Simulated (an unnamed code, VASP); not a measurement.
**One calculation of AlHg6, two programs**

File INCAR:

```
SYSTEM = AlHg6
PREC = Accurate ; ENCUT = 500
EDIFF = 1E-7 ; ISMEAR = 0
SIGMA = 0.1 ; LREAL = .False.
LASPH = .True. ; NELM = 120
ALGO = Normal ; ISIF = 3
LWAVE = .False. ; LCHARG = .False.
GGA = PE ; IBRION = 2
NSW = 90 ; EDIFFG = -0.04
GGA_COMPAT = .False. ; NELMIN = 4
```

Contents of KPOINTS:

```
Automatic mesh
0
Gamma
  4 4 4
  0 0 0
```

POSCAR

```
AlHg6
1.0
    5.8836185300      0.0000000000      0.0000000000
    0.0000000000      5.8836185300      0.0000000000
    0.0000000000      0.0000000000      5.8836185300
Al Hg
1 6
Direct
    0.0000000000      0.0000000000      0.0000000000
    0.2099999900      0.5000000000      0.5000000000
    0.5000000000      0.2099999900      0.5000000000
    0.7900000100      0.5000000000      0.5000000000
    0.5000000000      0.7900000100      0.5000000000
    0.5000000000      0.5000000000      0.2099999900
    0.5000000000      0.5000000000      0.7900000100
```

Input for the unnamed code:

```yaml
crystal:
  lattice:
    - [5.88361853, 0.0, 0.0]
    - [0.0, 5.88361853, 0.0]
    - [0.0, 0.0, 5.88361853]
  atoms:
    - { symbol: Al, position: [0.0, 0.0, 0.0] }
    - { symbol: Hg, position: [0.20999999, 0.5, 0.5] }
    - { symbol: Hg, position: [0.5, 0.20999999, 0.5] }
    - { symbol: Hg, position: [0.79000001, 0.5, 0.5] }
    - { symbol: Hg, position: [0.5, 0.79000001, 0.5] }
    - { symbol: Hg, position: [0.5, 0.5, 0.20999999] }
    - { symbol: Hg, position: [0.5, 0.5, 0.79000001] }
basis:
  ecutwfc: 420
kpoints:
  mp_grid: { grid: [4, 4, 4] }
hamiltonian:
  xc: pbe
scf:
  occupations: { method: gaussian, width: 0.1 }
  lower_state_search: "off"
output:
  forces: true
  stress: true
  eigenvalues: true
relax:
  adjacent_minimum: "off"
  f_tol: 0.04
  max_steps: 70
  cell: { stress_tol: 0.4 }
```

Change from the starting cell: species swapped into the SiB6 type (Pm-3m, No. 221).

Alike in both runs: task relaxation of cell and atoms; functional PBE; k mesh 4 × 4 × 4; occupations gaussian, width 0.1 eV; no spin polarisation.

```csv
,VASP,unnamed code
version,VASP 6.6.1,unnamed code
potentials or method,"VASP PAW PBE potentials, release 64 (Al, Hg)","scalar-relativistic, plane waves, PAW"
plane-wave cutoff (eV),500,420
valence electrons in the cell,75,123
```

|  | VASP | unnamed code | unnamed code less VASP |
| --- | --- | --- | --- |
| gap on the k mesh at the Fermi level, each at its own relaxed structure (eV) | none | none | - |
| relaxed volume (Å³/atom) | 54.62 | 55.12 | +0.497 |
| relaxed length of the cell vector where the two differ most in proportion (Å) | 7.258 | 7.280 | +0.0219 |

A gap of «none» marks a metal or a gap that the smearing closes. VASP's potentials hold 75 valence electrons a cell and the unnamed code's 123, so a difference there can come from the potentials and not from the codes.

Neither program's run includes spin-orbit coupling. Noted on VASP's run: the volume moved by over 15 %.

Cost of the runs:

- unnamed code: 248 s of wall time on 1 thread of an Arm Neoverse N1, started by `dft run input.yaml --threads 1 --pin off --max-ram 2560MiB --backend cpu --events-out ev --progress --plain --runs-dir out`.

Each time is that of a single run on a host shared with other jobs, which can slow it. The unnamed code's time covers its whole relaxation, of 10 steps. The unnamed code was a development build.
